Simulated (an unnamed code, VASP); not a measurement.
CdO in VASP and in the unnamed code

Contents of POSCAR:

```
CdO
1.0
    0.0000000000      2.3478000000      2.3478000000
    2.3478000000      0.0000000000      2.3478000000
    2.3478000000      2.3478000000      0.0000000000
Cd O
1 1
Direct
    0.0000000000      0.0000000000      0.0000000000
    0.5000000000      0.5000000000      0.5000000000
```

The input INCAR.step1:

```
SYSTEM = CdO
ALGO = Normal
EDIFF = 1E-5
ENCUT = 660
GGA = PE
GGA_COMPAT = .False.
ISMEAR = -1
LASPH = .True.
LCHARG = .False.
LREAL = .False.
LWAVE = .True.
NBANDS = 16
NELM = 120
PREC = Accurate
SIGMA = 0.1
```

File INCAR.step2:

```
SYSTEM = CdO
ALGO = Normal
EDIFF = 1E-6
ENCUT = 660
GGA_COMPAT = .False.
ISIF = 2
ISMEAR = -1
ISTART = 1
LASPH = .True.
LCHARG = .False.
LMIXTAU = .True.
LREAL = .False.
LWAVE = .False.
METAGGA = R2SCAN
NBANDS = 16
NELM = 120
PREC = Accurate
SIGMA = 0.1
```

File KPOINTS:

```
k-points
0
Gamma
  7 7 7
  0 0 0
```

Input for the unnamed code:

```yaml
crystal:
  lattice:
    - [0.0, 2.3478, 2.3478]
    - [2.3478, 0.0, 2.3478]
    - [2.3478, 2.3478, 0.0]
  atoms:
    - { symbol: Cd, position: [0.0, 0.0, 0.0] }
    - { symbol: O, position: [0.5, 0.5, 0.5] }
hamiltonian:
  xc: r2scan
  pseudopotentials: { kind: paw }
basis:
  ecutwfc: 500
kpoints:
  mp_grid: { grid: [7, 7, 7] }
scf:
  occupations: { method: fermi_dirac, width: 0.1 }
  lower_state_search: "off"
  algorithm: direct_min
  max_iter: 150
output:
  forces: true
  stress: true
```

Alike in both runs: task single point; functional r2SCAN; k mesh 7 × 7 × 7; occupations fermi-dirac, width 0.1 eV; no spin polarisation.

|  | VASP | unnamed code |
| --- | --- | --- |
| version | VASP 6.6.1 | unnamed code |
| potentials or method | VASP PAW PBE potentials, release 64 (Cd, O) | PAW, plane waves, scalar-relativistic |
| plane-wave cutoff (eV) | 660 | 500 |
| valence electrons in the cell | 18 | 26 |

|  | VASP | unnamed code | unnamed code less VASP |
| --- | --- | --- | --- |
| pressure (GPa) | 2.6 | 1.1 | -1.59 |

VASP's potentials were made for PBE, not for r2SCAN. With one functional, cell and mesh, what is left measures potentials, basis and numerics. VASP's potentials hold 18 valence electrons a cell and the unnamed code's 26, so a difference there can come from the potentials and not from the codes.

How long it took:

|  | VASP | unnamed code |
| --- | --- | --- |
| wall time | not given | 2 s |
| run on | 1 core | 2 threads |
| processor | Intel Xeon 8259CL | Arm Neoverse V2 |
| launch command | `mpirun -np 1 vasp_std > vasp.out` | `dft run input.yaml --threads 2 --pin off --max-ram 5120MiB --backend cpu --events-out ev --progress --plain --runs-dir out` |

Each run was timed once on a shared host, so it is rough. A run may also have computed things that aren't shown. The unnamed code was a development build.
